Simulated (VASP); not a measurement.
Here is a VASP 6.6.1 calculation.

The input INCAR:

```
SYSTEM = CoSi2
PREC     = Accurate       ! precision mode
ENCUT    = 520            ! plane-wave cutoff, eV
EDIFF    = 1E-6           ! SCF threshold, eV
ISMEAR   = 0              ! smearing method
SIGMA    = 0.05           ! smearing width, eV
LREAL    = Auto         
LASPH    = .TRUE.         ! aspherical terms in the spheres
NELM     = 60             ! most SCF steps
ALGO     = Normal         ! electronic algorithm
ISIF     = 2              ! what is computed and relaxed
LWAVE    = .FALSE.        ! write WAVECAR
LCHARG   = .TRUE.         ! write CHGCAR
GGA      = PE             ! functional
LELF     = .TRUE.         ! ELF
LVHAR    = .TRUE.       
NBANDS   = 76             ! bands
```

File KPOINTS:

```
Automatic mesh
0
G
  1 1 14
  0 0 0
```

The input POSCAR:

```
CoSi2
1.0
   16.6000000000      0.0000000000      0.0000000000
    0.0000000000     17.3000000000      0.0000000000
    0.0000000000      0.0000000000      3.7899819401
Co Si
7 14
Direct
    0.5000000000      0.5000000000      0.0000000000
    0.3858439175      0.6549087821      0.5000000000
    0.3858439175      0.3450912179      0.5000000000
    0.6141560825      0.6549087821      0.5000000000
    0.6141560825      0.3450912179      0.5000000000
    0.2716878349      0.5000000000      1.0000000000
    0.7283121651      0.5000000000      0.0000000000
    0.6141560825      0.5774543911      0.0000000000
    0.6141560825      0.2676368268      0.0000000000
    0.5000000000      0.5774543911      0.5000000000
    0.5000000000      0.2676368268      0.5000000000
    0.5000000000      0.7323631732      0.5000000000
    0.5000000000      0.4225456089      0.5000000000
    0.6141560825      0.7323631732      0.0000000000
    0.6141560825      0.4225456089      0.0000000000
    0.2716878349      0.4225456089      0.5000000000
    0.3858439175      0.7323631732      1.0000000000
    0.3858439175      0.4225456089      1.0000000000
    0.3858439175      0.5774543911      1.0000000000
    0.3858439175      0.2676368268      1.0000000000
    0.2716878349      0.5774543911      0.5000000000
```

Potentials or basis: VASP PAW PBE potentials, release 64 (Co, Si).

Run with:

```sh
$ cat potpaw_PBE.64/Co/POTCAR potpaw_PBE.64/Si/POTCAR > POTCAR
$ mpirun -np 1 vasp_std > vasp.out
```

Q: Estimate the band gap on the k mesh.

A: Zero (an odd number of electrons rules out a gap without spin polarisation).

Q: What does it give for the largest force?

A: 2.235 eV/Å.

Forces in eV/Å, atoms in the order of the input:
```
Co  -0.069  0.000  0.000
Co   0.064  0.540  0.000
Co   0.064 -0.540  0.000
Co  -0.361  0.356  0.000
Co  -0.361 -0.356  0.000
Co  -0.199  0.000  0.000
Co  -2.235  0.000  0.000
Si   0.734 -0.464  0.000
Si  -0.447  0.444  0.000
Si   0.160  0.283  0.000
Si   0.236  0.726  0.000
Si   0.236 -0.726  0.000
Si   0.160 -0.283  0.000
Si  -0.447 -0.444  0.000
Si   0.734  0.464  0.000
Si   0.838  0.221  0.000
Si   0.412 -0.713  0.000
Si  -0.385 -0.042  0.000
Si  -0.385  0.042  0.000
Si   0.412  0.713  0.000
Si   0.838 -0.221  0.000
```

Caveat: an odd number of electrons without spin polarisation forces a metal; a magnetic or distorted state may lie lower. Spin polarisation is off, so any magnetic state and its effect on volume and gap are missing.

Run time: the PBE single point behind this (21 atoms in its input) needed 29 min of wall time on one MPI rank of Intel Xeon Platinum 8488C (Sapphire Rapids). The host was shared with other jobs, which can slow a run.
